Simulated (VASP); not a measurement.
# HfCdB (P1) in VASP: a series of runs

HfCdB is run at these levels: PBE; tasks: single point.

All numbers are computed with VASP 6.6.1; they aren't measurements. Logs are shortened: lines on timing, memory, paths and dates and some standing lists are left out, and cuts for length are marked.

**1. The cell of the first run**

The typed cell holds 9 atoms: a = 6.946 Å, b = 6.946 Å, c = 3.721 Å, α = 90.00°, β = 90.00°, γ = 60.00°.

**2. Single point, PBE**

The input, INCAR:

```
ALGO     = Normal         # electronic algorithm
EDIFF    = 1E-6           # SCF threshold, eV
ENCUT    = 520            # plane-wave cutoff, eV
GGA      = PE             # functional
ISIF     = 2              # what is computed and relaxed
ISMEAR   = 1              # smearing method
LASPH    = T              # aspherical terms in the spheres
LCHARG   = F              # write CHGCAR
LREAL    = F              # projectors in reciprocal space
LWAVE    = F              # write WAVECAR
NBANDS   = 48             # bands
NELM     = 100            # most SCF steps
PREC     = Accurate       # precision mode
SIGMA    = 0.15           # smearing width, eV
```

The input, KPOINTS:

```
k-points
0
Gamma
  3 3 4
```

The input, POSCAR:

```
HfCdB
1.0
    3.4731734600      6.0157128900      0.0000000000
   -3.4731750000      6.0157137800      0.0000000000
    0.0000000000      0.0000000000      3.7208870000
B Hf Cd
3 3 3
Direct
   -0.0154651143      0.0060595781      0.5313053044
    0.3419390094      0.3233593160      0.5285019405
    0.6462492482      0.6525884061      0.5077950499
    0.5939561834      0.4041123332      0.0036472486
    0.4113090224     -0.0085735442     -0.0104604090
   -0.0001763179      0.6021080474      0.0088137587
    0.2938866176      0.6988272115      0.4976001690
    0.6876601043     -0.0012159411      0.4839429416
   -0.0004847338      0.3070618196      0.5006448731
```

Potentials or basis: VASP PAW PBE potentials, release 64 (B, Hf_pv, Cd).

The run is started by

```sh
> cat potpaw_PBE.64/B/POTCAR potpaw_PBE.64/Hf_pv/POTCAR potpaw_PBE.64/Cd/POTCAR > POTCAR
> mpirun -np 1 vasp_std > vasp.out
```

OUTCAR:

```text
EDIFF = 1E-6
   ENCUT = 520
   GGA = PE
   ISIF = 2
   ISMEAR = 1
   LASPH = T
   LREAL = F
   NELM = 100
   PREC = Accurate

 ion  position               nearest neighbor table
   1  0.985  0.006  0.531-   8 2.10   7 2.15   9 2.15
   2  0.342  0.323  0.529-   8 2.34   9 2.44   7 2.46   5 2.72   4 2.74   6 2.83   4 2.86   5 2.91
                             6 2.92
   3  0.646  0.653  0.508-   7 2.30   9 2.43   8 2.56   4 2.67   4 2.69   5 2.75   5 2.84   6 2.96
                             6 2.96
   4  0.594  0.404  0.004-   3 2.67   3 2.69   2 2.74   7 2.77   7 2.80   2 2.86   8 3.12   9 3.15
                             9 3.16   8 3.20   5 3.62   6 3.64   5 3.67   6 3.70
   5  0.411  0.991  0.990-   8 2.68   8 2.71   2 2.72   3 2.75   3 2.84   2 2.91   7 3.13   9 3.17
                             7 3.17   9 3.21   6 3.60   4 3.62   4 3.67   6 3.75
   6  1.000  0.602  0.009-   9 2.75   9 2.79   2 2.83   2 2.92   3 2.96   3 2.96   7 3.05   8 3.07
                             7 3.10   8 3.18   5 3.60   4 3.64   4 3.70   5 3.75
   7  0.294  0.699  0.498-   1 2.15   3 2.30   2 2.46   4 2.77   4 2.80   6 3.05   6 3.10   5 3.13
                             5 3.17   8 3.65   9 3.66
   8  0.688  0.999  0.484-   1 2.10   2 2.34   3 2.56   5 2.68   5 2.71   6 3.07   4 3.12   6 3.18
                             4 3.20   7 3.65   9 3.73
   9  1.000  0.307  0.501-   1 2.15   3 2.43   2 2.44   6 2.75   6 2.79   4 3.15   4 3.16   5 3.17
                             5 3.21   7 3.66   8 3.73

  LATTYP: Found a hexagonal cell.
 ALAT       =     6.9463484554
 C/A-ratio  =     0.5356608618

  Lattice vectors:

 A1 = (   3.4731750000,  -6.0157137800,   0.0000000000)
 A2 = (   3.4731734600,   6.0157128900,   0.0000000000)
 A3 = (   0.0000000000,   0.0000000000,   3.7208870000)

Analysis of symmetry for initial positions (statically):
=====================================================================
 Subroutine PRICEL returns:
 Original cell was already a primitive cell.

 Routine SETGRP: Setting up the symmetry group for a
 hexagonal supercell.

 Subroutine GETGRP returns: Found  1 space group operations
 (whereof  1 operations were pure point group operations)
 out of a pool of 24 trial point group operations.

The static configuration has the point symmetry C_1 .

Analysis of symmetry for dynamics (positions and initial velocities):
=====================================================================
 Subroutine PRICEL returns:
 Original cell was already a primitive cell.

 Routine SETGRP: Setting up the symmetry group for a
 hexagonal supercell.

 Subroutine GETGRP returns: Found  1 space group operations
 (whereof  1 operations were pure point group operations)
[... 120 lines left out ...]
   PSTRESS=    0.0 pullay stress
   NELECT =      75.0000    total number of electrons
   NUPDOWN=      -1.0000    fix difference up-down
   EMIN   =  10.00;   EMAX   =-10.00  energy-range for DOS
   EFERMI =   0.00;   METHOD = LEGACY
   ISMEAR =     1;   SIGMA  =   0.15  broadening in eV -4-tet -1-fermi 0-gaus
   EFERMI_NEDOS =   21; number of points for ismear=-14 and -15
   IALGO  =     38    algorithm
   IMIX   =      4    mixing-type and parameters
     AMIX     =   0.40;   BMIX     =  1.00
     AMIX_MAG =   1.60;   BMIX_MAG =  1.00
  volume/ion in A,a.u.               =      17.28       116.59
  Fermi-wavevector in a.u.,A,eV,Ry     =   1.283902  2.426223 22.427901  1.648404
  Thomas-Fermi vector in A             =   2.416127
   LORBIT       =      0    0 simple, 1 ext, 2 COOP (PROOUT), +10 PAW based schemes
   GGA     = PE    functional components
   LHFCALC =     F    Hartree Fock is set to
   AEXX    =    0.0000 exact exchange contribution
   IVDW    =     0    specifies the selected vdW correction
   LEPSILON=     F    determine dielectric tensor
   LRPA    =     F    only Hartree local field effects (RPA)
 non-spin polarized calculation
 Methfessel and Paxton  Order N= 1 SIGMA  =   0.15
  energy-cutoff  :      520.00
  volume of cell :      155.49
 maximum number of plane-waves:      4227
 NGX is ok and might be reduce to    54
   NGX = 25   NGY = 25   NGZ = 13

 number of electron      75.0000014 magnetization

 Free energy of the ion-electron system (eV)
  ---------------------------------------------------
  ext. energy  EPLUGINS =         0.00000000
  ---------------------------------------------------
  free energy    TOTEN  =       -47.25264508 eV

  energy without entropy =      -47.24237741  energy(sigma->0) =      -47.24922252

 E-fermi :   4.2863     XC(G=0): -11.2477

 val. band max:        4.2778884349   @ k =   0.3333   0.0000   0.0000
 cond. band min:       4.2870720689   @ k =   0.0000   0.3333   0.0000
 fundamental gap:      0.0091836340
 Fermi energy:         4.2863008159

 k-point     1 :       0.0000    0.0000    0.0000
  band No.  band energies     occupation
      1     -27.3920      2.00000
      2     -27.3434      2.00000
      3     -27.2459      2.00000
      4     -27.2402      2.00000
      5     -27.2141      2.00000
      6     -27.1541      2.00000
[... 958 lines left out ...]
     47       7.5849      0.00000
     48       7.7883      0.00000

------------------------ aborting loop because EDIFF is reached ----------------------------------------

  FORCE on cell =-STRESS in cart. coord.  units (eV):
  Direction    XX          YY          ZZ          XY          YZ          ZX
  --------------------------------------------------------------------------------------
  -------------------------------------------------------------------------------------
  Total       -5.4077502     -4.1060560     -2.6329005      2.2842807      0.2839678      0.0951055
  in kB      -55.7233253    -42.3102185    -27.1303158     23.5380172      2.9261020      0.9800000
  external PRESSURE =     -41.7212865 kB  Pullay stress =       0.0000000 kB

 VOLUME and BASIS-vectors are now :
 -----------------------------------------------------------------------------
  energy-cutoff  :      520.00
  volume of cell :      155.49
      direct lattice vectors                 reciprocal lattice vectors
     3.473173460  6.015712890  0.000000000     0.143960540  0.083115681  0.000000000
    -3.473175000  6.015713780  0.000000000    -0.143960519  0.083115644  0.000000000
     0.000000000  0.000000000  3.720887000     0.000000000  0.000000000  0.268753123

 POSITION                                       TOTAL-FORCE (eV/Angst)
 -----------------------------------------------------------------------------------
      3.39841      5.95913      1.97693         0.270692      0.307204      0.221602
      0.06453      4.00224      1.96650        -0.541180     -0.047989     -0.086012
     -0.02202      7.81343      1.88945         0.104068      0.885659     -0.046336
      0.65936      6.00409      0.01357         1.711157      0.033817     -0.105086
     -2.01485      8.43845      3.68197        -1.274101     -2.139137      0.016973
      1.38133      9.63676      0.03280        -0.661341      1.138663     -0.274622
     -1.40643      5.97188      1.85151        -0.759715     -0.190294      0.069104
     -1.08059     10.14516      1.80070         0.653463      0.579183      0.145523
      2.40501      7.85999      1.86284         0.496957     -0.567107      0.058852
 -----------------------------------------------------------------------------------
    total drift:                                0.000261     -0.000811      0.000206

  FREE ENERGIE OF THE ION-ELECTRON SYSTEM (eV)
  ---------------------------------------------------
  free  energy   TOTEN  =       -47.2526450765 eV

  energy  without entropy=      -47.2423774078  energy(sigma->0) =      -47.24922252
```

OSZICAR:

```text
N       E                     dE             d eps       ncg     rms          rms(c)
DAV:   1     0.477529532221E+03    0.47753E+03   -0.38983E+04  1832   0.151E+03
DAV:   2    -0.267903026601E+02   -0.50432E+03   -0.48589E+03  1976   0.405E+02
DAV:   3    -0.537700632026E+02   -0.26980E+02   -0.26579E+02  2288   0.817E+01
DAV:   4    -0.541844499890E+02   -0.41439E+00   -0.41266E+00  2248   0.891E+00
DAV:   5    -0.541902634790E+02   -0.58135E-02   -0.58094E-02  2232   0.100E+00    0.606E+01
DAV:   6    -0.474878245963E+02    0.67024E+01   -0.36006E+01  2232   0.252E+01    0.435E+01
DAV:   7    -0.474689528003E+02    0.18872E-01   -0.53779E+00  2280   0.917E+00    0.180E+01
DAV:   8    -0.473218441355E+02    0.14711E+00   -0.23221E+00  2328   0.591E+00    0.273E+00
DAV:   9    -0.472579725425E+02    0.63872E-01   -0.45224E-01  2240   0.274E+00    0.136E+00
DAV:  10    -0.472531678718E+02    0.48047E-02   -0.43198E-02  2288   0.976E-01    0.858E-01
DAV:  11    -0.472528325027E+02    0.33537E-03   -0.83211E-03  2144   0.390E-01    0.301E-01
DAV:  12    -0.472526735719E+02    0.15893E-03   -0.10252E-03  2336   0.171E-01    0.107E-01
DAV:  13    -0.472526614555E+02    0.12116E-04   -0.33178E-04  2280   0.822E-02    0.423E-02
DAV:  14    -0.472526464672E+02    0.14988E-04   -0.62862E-05  2280   0.386E-02    0.170E-02
DAV:  15    -0.472526451547E+02    0.13125E-05   -0.15296E-05  2096   0.158E-02    0.941E-03
DAV:  16    -0.472526450765E+02    0.78231E-07   -0.96064E-07  1456   0.501E-03
   1 F= -.47252645E+02 E0= -.47249223E+02  d E =-.102677E-01
```

Run time: 2.8 min. Hardware: 1 thread of Intel Xeon Platinum 8259CL at 2.50GHz (Skylake/Cascade Lake), shared host; peak memory 0.34 GiB.

What came out:

```
Free energy   : -47.2526 eV
Pressure      : -4.2 GPa
Largest force : 2.490 eV/Å
```

Forces on the atoms (eV/Å):
```
B    0.271  0.307  0.222
B   -0.541 -0.048 -0.086
B    0.104  0.886 -0.046
Hf   1.711  0.034 -0.105
Hf  -1.274 -2.139  0.017
Hf  -0.661  1.139 -0.275
Cd  -0.760 -0.190  0.069
Cd   0.653  0.579  0.146
Cd   0.497 -0.567  0.059
```

Levels at points of the mesh, in eV from the Fermi level:
```csv
k point,band 33,band 34,band 35,band 36,band 37,band 38,band 39,band 40,band 41,band 42
"(0.00, 0.00, 0.00)",-0.95,-0.91,-0.82,0.03,0.32,0.43,0.55,0.59,0.68,1.30
"(0.00, 0.00, 0.50)",-2.19,-1.94,-1.50,-1.42,0.05,0.61,0.74,1.01,1.04,1.50
```

Caveat: the k points lie up to 0.42 Å⁻¹ apart; spin-orbit coupling is left out, which moves the levels of the heavy elements; forces of over 1 eV/Å act on the atoms, so gaps and moduli don't describe the material at rest.

**3. Single point, PBE**

The input, INCAR:

```
SYSTEM = HfCdB
ALGO = Normal ; EDIFF = 1E-7
ENCUT = 520 ; GGA = PE
ISIF = 2 ; ISMEAR = 1
LASPH = .True. ; LCHARG = .False.
LREAL = .False. ; LWAVE = .False.
NBANDS = 48 ; NELM = 100
PREC = Accurate ; SIGMA = 0.15
```

The input, KPOINTS:

```
k-points
0
Gamma
  3 3 4
  0 0 0
```

The input, POSCAR:

```
HfCdB
1.0
    3.4731734600      6.0157128900      0.0000000000
   -3.4731750000      6.0157137800      0.0000000000
    0.0000000000      0.0000000000      3.7208870000
B Hf Cd
3 3 3
Direct
   -0.0198945243      0.0161770905      0.5579543265
    0.3257016994      0.3309025598      0.5328939041
    0.6679253080      0.6587953250      0.5049559420
    0.5968504312      0.3992096791      0.0046456665
    0.4044539194     -0.0073467019     -0.0170123414
    0.0032633267      0.6061062572      0.0101567180
    0.3112733252      0.6777024630      0.4954482627
    0.6616815711     -0.0013613274      0.4876108842
    0.0001615594      0.3311123464      0.5049825485
```

Potentials or basis: VASP PAW PBE potentials, release 64 (B, Hf_pv, Cd).

The run is started by

```sh
> cat potpaw_PBE.64/B/POTCAR potpaw_PBE.64/Hf_pv/POTCAR potpaw_PBE.64/Cd/POTCAR > POTCAR
> mpirun -np 1 vasp_std > vasp.out
```

Wall time 2.7 min (1 thread of Intel Xeon Platinum 8259CL at 2.50GHz (Skylake/Cascade Lake), shared host); peak memory 0.34 GiB.

It converged, with:

- Free energy: -46.6239 eV
- Pressure: -2.9 GPa
- Largest force: 3.735 eV/Å

Forces on the atoms (eV/Å):
```
B    0.271 -0.120  0.244
B    0.039  0.500 -0.025
B   -0.448 -0.150  0.021
Hf   2.696  0.129 -0.272
Hf  -1.873 -3.213  0.344
Hf  -1.401  1.928 -0.262
Cd  -2.425  0.413  0.150
Cd   1.759  3.221 -0.165
Cd   1.381 -2.707 -0.035
```

Stress tensor (GPa, compression positive):
```
-6.40  1.22 -0.22
 1.22 -3.62 -0.28
-0.22 -0.28  1.34
```

Levels at points of the mesh, in eV from the Fermi level:
| k point | band 34 | band 35 | band 36 | band 37 | band 38 | band 39 | band 40 | band 41 |
| --- | --- | --- | --- | --- | --- | --- | --- | --- |
| (0.00, 0.00, 0.00) | -0.97 | -0.78 | -0.01 | 0.35 | 0.47 | 0.65 | 0.71 | 0.76 |
| (0.00, 0.00, 0.50) | -1.91 | -1.54 | -1.46 | 0.29 | 0.43 | 0.79 | 1.06 | 1.10 |

Caveat: the k points lie up to 0.42 Å⁻¹ apart; spin-orbit coupling is left out, which moves the levels of the heavy elements; forces of over 1 eV/Å act on the atoms, so gaps and moduli don't describe the material at rest.
